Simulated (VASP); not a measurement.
# SiW3 in VASP: relaxation of the atoms with PBE

Aim: the relaxation of the atoms of SiW3 with PBE.

Program: VASP 6.6.1. These are calculated values, not measurements. Logs are shortened: lines on timing, memory, paths and dates and some standing lists are left out, and cuts for length are marked.

### 1 The cell of the first run

The cell holds a slab with vacuum, 4 atoms: a = 2.757 Å, b = 2.757 Å, c = 19.856 Å, α = 90.00°, β = 90.00°, γ = 109.47°.

### 2 Relaxation of the atoms, PBE

INCAR reads:

```
SYSTEM = SiW3
PREC = Accurate ; ENCUT = 450
EDIFF = 1E-7 ; ISMEAR = 0
SIGMA = 0.1 ; LREAL = .FALSE.
LASPH = .TRUE. ; NELM = 120
ALGO = Normal ; ISIF = 2
LWAVE = .FALSE. ; LCHARG = .FALSE.
LDIPOL = .TRUE. ; IDIPOL = 3
DIPOL = 0.5 0.5 0.364 ; GGA = PE
IBRION = 2 ; NSW = 36
EDIFFG = -0.025 ; GGA_COMPAT = .FALSE.
NELMIN = 4 ; NELMDL = -8
```

KPOINTS reads:

```
Automatic mesh
0
G
  10 10 1
  0 0 0
```

POSCAR reads:

```
SiW3
1.0
    2.7571643582      0.0000000000      0.0000000000
   -0.9190547861      2.5994794860      0.0000000000
    0.0000000000      0.0000000000     19.8562161274
W Si
3 1
Selective dynamics
Direct
    0.5000000000      0.5000000000      0.2014482505  F F F
    0.0000000000      0.0000000000      0.3111437109  F F F
    0.5000000000      0.5000000000      0.4208362799  F F F
    1.0000000000      1.0000000000      0.5216532868  F F T
```

Potentials or basis: VASP PAW PBE potentials, release 64 (W_sv, Si).

Command:

```
$ cat potpaw_PBE.64/W_sv/POTCAR potpaw_PBE.64/Si/POTCAR > POTCAR
$ mpirun -np 1 vasp_std > vasp.out
```

OUTCAR:

```text
SYSTEM = SiW3
   PREC = Accurate
   ENCUT = 450
   EDIFF = 1E-7
   ISMEAR = 0
   LREAL = .FALSE.
   LASPH = .TRUE.
   NELM = 120
   ISIF = 2
   GGA = PE
   IBRION = 2
   NSW = 36
   EDIFFG = -0.025
   NELMIN = 4
   NELMDL = -8

 ion  position               nearest neighbor table
   1  0.500  0.500  0.201-   2 2.70   2 2.70   2 3.13   2 3.13
   2  0.000  0.000  0.311-   3 2.70   3 2.70   1 2.70   1 2.70   3 3.13   3 3.13   1 3.13   1 3.13

   3  0.500  0.500  0.421-   4 2.56   4 2.56   2 2.70   2 2.70   4 3.01   4 3.01   2 3.13   2 3.13

   4  0.000  0.000  0.522-   3 2.56   3 2.56   3 3.01   3 3.01

  LATTYP: Found a base centered orthorhombic cell.
 ALAT       =     3.1836991688
 B/A-ratio  =     1.4142135624
 C/A-ratio  =     6.2368380537

  Lattice vectors:

 A1 = (   2.7571643582,   0.0000000000,   0.0000000000)
 A2 = (  -0.9190547861,   2.5994794860,   0.0000000000)
 A3 = (   0.0000000000,   0.0000000000,  19.8562161274)

Analysis of symmetry for initial positions (statically):
=====================================================================
 Subroutine PRICEL returns:
 Original cell was already a primitive cell.

 Routine SETGRP: Setting up the symmetry group for a
 base centered orthorhombic supercell.

 Subroutine GETGRP returns: Found  4 space group operations
 (whereof  4 operations were pure point group operations)
 out of a pool of  8 trial point group operations.

The static configuration has the point symmetry C_2v.

Analysis of symmetry for dynamics (positions and initial velocities):
=====================================================================
 Subroutine PRICEL returns:
 Original cell was already a primitive cell.

 Routine SETGRP: Setting up the symmetry group for a
 base centered orthorhombic supercell.

 Subroutine GETGRP returns: Found  4 space group operations
 (whereof  4 operations were pure point group operations)
 out of a pool of  8 trial point group operations.

The dynamic configuration has the point symmetry C_2v.

Analysis of constrained symmetry for selective dynamics:
=====================================================================
 Subroutine PRICEL returns:
 Original cell was already a primitive cell.

 Routine SETGRP: Setting up the symmetry group for a
 base centered orthorhombic supercell.

 Subroutine GETGRP returns: Found  4 space group operations
 (whereof  4 operations were pure point group operations)
 out of a pool of  8 trial point group operations.

The constrained configuration has the point symmetry C_2v.

 Subroutine INISYM returns: Found  4 space group operations
 (whereof  4 operations are pure point group operations),
 and found     1 'primitive' translations

----------------------------------------------------------------------------------------

                                     Primitive cell

  volume of cell :     142.3133

  direct lattice vectors                    reciprocal lattice vectors
     2.757164358  0.000000000  0.000000000     0.362691472  0.128230800  0.000000000
    -0.919054786  2.599479486  0.000000000     0.000000000  0.384692399  0.000000000
     0.000000000  0.000000000 19.856216127     0.000000000  0.000000000  0.050362063

  length of vectors
     2.757164358  2.757164358 19.856216127     0.384692399  0.384692399  0.050362063

  position of ions in fractional coordinates (direct lattice)
     0.500000000  0.500000000  0.201448251
     0.000000000  0.000000000  0.311143711
     0.500000000  0.500000000  0.420836280
     0.000000000  0.000000000  0.521653287

  ion indices of the primitive-cell ions
   primitive index   ion index
                 1           1
                 2           2
                 3           3
                 4           4

----------------------------------------------------------------------------------------

 KPOINTS: Automatic mesh

Automatic generation of k-mesh.
 Grid dimensions read from file:
 generate k-points for:   10   10    1

 Generating k-lattice:

  Cartesian coordinates                     Fractional coordinates (reciprocal lattice)
     0.036269147  0.012823080  0.000000000     0.100000000  0.000000000  0.000000000
     0.000000000  0.038469240  0.000000000     0.000000000  0.100000000  0.000000000
     0.000000000  0.000000000  0.050362063     0.000000000  0.000000000  1.000000000

  Length of vectors
     0.038469240  0.038469240  0.050362063

  Shift w.r.t. Gamma in fractional coordinates (k-lattice)
     0.000000000  0.000000000  0.000000000

 Subroutine IBZKPT returns following result:
 ===========================================

 Found     31 irreducible k-points:

 Following reciprocal coordinates:
            Coordinates               Weight
  0.000000  0.000000  0.000000      1.000000
  0.100000  0.000000  0.000000      4.000000
  0.200000  0.000000  0.000000      4.000000
  0.300000  0.000000  0.000000      4.000000
  0.400000 -0.000000  0.000000      4.000000
  0.500000 -0.000000  0.000000      2.000000
[... 16 lines left out ...]
  0.300000  0.300000  0.000000      2.000000
  0.400000  0.300000  0.000000      4.000000
 [... further k-points ...]
   k-points           NKPTS =     31   k-points in BZ     NKDIM =     31   number of bands    NBANDS=     27
   number of dos      NEDOS =    301   number of ions     NIONS =      4
   total plane-waves  NPLWV =  56000
   dimension x,y,z NGX =    20 NGY =   20 NGZ =  140
   dimension x,y,z NGXF=    40 NGYF=   40 NGZF=  280
   ions per type =               3   1
   NGX,Y,Z   is equivalent  to a cutoff of  12.06, 12.06, 11.72 a.u.
   NGXF,Y,Z  is equivalent  to a cutoff of  24.12, 24.12, 23.44 a.u.
 SYSTEM =  SiW3
   PREC   = accura    normal or accurate (medium, high low for compatibility)
   ISTART =      0    job   : 0-new  1-cont  2-samecut
   ICHARG =      2    charge: 1-file 2-atom 10-const
   ISPIN  =      1    spin polarized calculation?
   LNONCOLLINEAR =      F non collinear calculations
   LSORBIT =      F    spin-orbit coupling
   LASPH  =      T    aspherical Exc in radial PAW
   ENCUT  =  450.0 eV  33.07 Ry    5.75 a.u.   4.77  4.77 34.34*2*pi/ulx,y,z
   NELM   =    120;   NELMIN=  4; NELMDL= -8     # of ELM steps
   EDIFF  = 0.1E-06   stopping-criterion for ELM
   LREAL  =      F    real-space projection
   EDIFFG = -.3E-01   stopping-criterion for IOM
   NSW    =     36    number of steps for IOM
   IBRION =      2    ionic relax: 0-MD 1-quasi-New 2-CG
   NFREE  =      1    steps in history (QN), initial steepest desc. (CG)
   ISIF   =      2    stress and relaxation
   ISYM   =      2    0-nonsym 1-usesym 2-fastsym
   POTIM  = 0.5000    time-step for ionic-motion
   TEBEG  =    0.0;   TEEND  =   0.0 temperature during run
   PSTRESS=    0.0 pullay stress
   NELECT =      46.0000    total number of electrons
   NUPDOWN=      -1.0000    fix difference up-down
   EMIN   =  10.00;   EMAX   =-10.00  energy-range for DOS
   EFERMI =   0.00;   METHOD = LEGACY
   ISMEAR =     0;   SIGMA  =   0.10  broadening in eV -4-tet -1-fermi 0-gaus
   EFERMI_NEDOS =   21; number of points for ismear=-14 and -15
   IALGO  =     38    algorithm
   IMIX   =      4    mixing-type and parameters
     AMIX     =   0.40;   BMIX     =  1.00
     AMIX_MAG =   1.60;   BMIX_MAG =  1.00
  volume/ion in A,a.u.               =      35.58       240.09
  Fermi-wavevector in a.u.,A,eV,Ry     =   1.123515  2.123136 17.174447  1.262286
  Thomas-Fermi vector in A             =   2.260182
   LORBIT       =      0    0 simple, 1 ext, 2 COOP (PROOUT), +10 PAW based schemes
   GGA     = PE    functional components
   LHFCALC =     F    Hartree Fock is set to
   AEXX    =    0.0000 exact exchange contribution
   IVDW    =     0    specifies the selected vdW correction
   LEPSILON=     F    determine dielectric tensor
   LRPA    =     F    only Hartree local field effects (RPA)
 conjugate gradient relaxation of ions
 non-spin polarized calculation
 Gauss-broadening in eV      SIGMA  =   0.10
  energy-cutoff  :      450.00
  volume of cell :      142.31
 maximum number of plane-waves:      3130
   NGX =  9   NGY =  9   NGZ = 69

 dipolmoment           0.000000      0.000000     -0.001373 electrons x Angstroem

--------------------------------------- Ionic step        1  -------------------------------------------

 number of electron      46.0000008 magnetization

 Free energy of the ion-electron system (eV)
  ---------------------------------------------------
  ext. energy  EPLUGINS =         0.00000000
  ---------------------------------------------------
  free energy    TOTEN  =       -42.10075968 eV

  energy without entropy =      -42.08260503  energy(sigma->0) =      -42.09168235

------------------------ aborting loop because EDIFF is reached ----------------------------------------

  FORCE on cell =-STRESS in cart. coord.  units (eV):
  Direction    XX          YY          ZZ          XY          YZ          ZX
  --------------------------------------------------------------------------------------
  -------------------------------------------------------------------------------------
  Total       -1.4396233     -1.0890558      2.7824854      0.4957774      0.0000000      0.0000000
  in kB      -16.2074209    -12.2606969     31.3254942      5.5815107      0.0000000      0.0000000
  external PRESSURE =       0.9524588 kB  Pullay stress =       0.0000000 kB
[... 61 lines left out ...]
  energy  without entropy=      -42.1028958598  energy(sigma->0) =      -42.11219038

--------------------------------------- Ionic step        3  -------------------------------------------

 number of electron      46.0000008 magnetization

 dipolmoment           0.000000      0.000000      0.017643 electrons x Angstroem

 Free energy of the ion-electron system (eV)
  ---------------------------------------------------
  ext. energy  EPLUGINS =         0.00000000
  ---------------------------------------------------
  free energy    TOTEN  =       -42.13305504 eV

  energy without entropy =      -42.11402904  energy(sigma->0) =      -42.12354204

 E-fermi :   1.9799     XC(G=0):  -6.6844

 val. band max:        1.9750713492   @ k =   0.4000   0.1000   0.0000
 cond. band min:       1.9833066959   @ k =   0.4000   0.2000   0.0000
 fundamental gap:      0.0082353467
 Fermi energy:         1.9798746220

 k-point     1 :       0.0000    0.0000    0.0000
  band No.  band energies     occupation
      1     -72.1510      2.00000
      2     -72.0284      2.00000
      3     -71.9526      2.00000
      4     -36.8514      2.00000
      5     -36.3292      2.00000
      6     -36.1357      2.00000
[... 709 lines left out ...]
     26       3.5708      0.00000
     27       4.4221      0.00000

 [... further k-points ...]

------------------------ aborting loop because EDIFF is reached ----------------------------------------

 vacuum level on the upper side and lower side of the slab       (xc-potential included)         0.084        -0.391

  FORCE on cell =-STRESS in cart. coord.  units (eV):
  Direction    XX          YY          ZZ          XY          YZ          ZX
  --------------------------------------------------------------------------------------
  -------------------------------------------------------------------------------------
  Total       -2.0063197     -1.8621564      1.2509019      0.2038776      0.0000000      0.0000000
  in kB      -22.5873441    -20.9643402     14.0827763      2.2952742      0.0000000      0.0000000
  external PRESSURE =      -9.8229694 kB  Pullay stress =       0.0000000 kB

 VOLUME and BASIS-vectors are now :
 -----------------------------------------------------------------------------
  energy-cutoff  :      450.00
  volume of cell :      142.31
      direct lattice vectors                 reciprocal lattice vectors
     2.757164358  0.000000000  0.000000000     0.362691472  0.128230800  0.000000000
    -0.919054786  2.599479486  0.000000000     0.000000000  0.384692399  0.000000000
     0.000000000  0.000000000 19.856216127     0.000000000  0.000000000  0.050362063
[... 10 lines left out ...]
  FREE ENERGIE OF THE ION-ELECTRON SYSTEM (eV)
  ---------------------------------------------------
  free  energy   TOTEN  =       -42.1330550449 eV

  energy  without entropy=      -42.1140290352  energy(sigma->0) =      -42.12354204

 reached required accuracy - stopping structural energy minimisation

 vacuum level on the upper side and lower side of the slab         7.173         6.683
```

Wall time 13 min (1 thread of Intel Xeon 8259CL, shared host); peak memory 0.28 GiB.

What came out:

- Free energy: -42.1331 eV
- Energy gained by relaxing: 8.1 meV/atom
- Ionic steps: 3
- Band gap on the k mesh: zero (bands 23 and 24 overlap by 1.41 eV)

Step by step:
```
step  energy change (eV)  largest force on free atoms (eV/Å)  pressure (GPa)
   1              0.0000                              0.7390            0.10
   2             -0.0207                              0.4294           -0.34
   3             -0.0323                              0.0165           -0.98
```

Final structure:
```
W Si
1.0
     2.75716    0.00000    0.00000
    -0.91905    2.59948    0.00000
     0.00000    0.00000   19.85622
W Si
3 1
Direct
  0.50000 0.50000 0.20145
  0.00000 0.00000 0.31114
  0.50000 0.50000 0.42084
  0.00000 0.00000 0.52636
```

Caveat: spin-orbit coupling is left out, which moves the levels of the heavy elements.
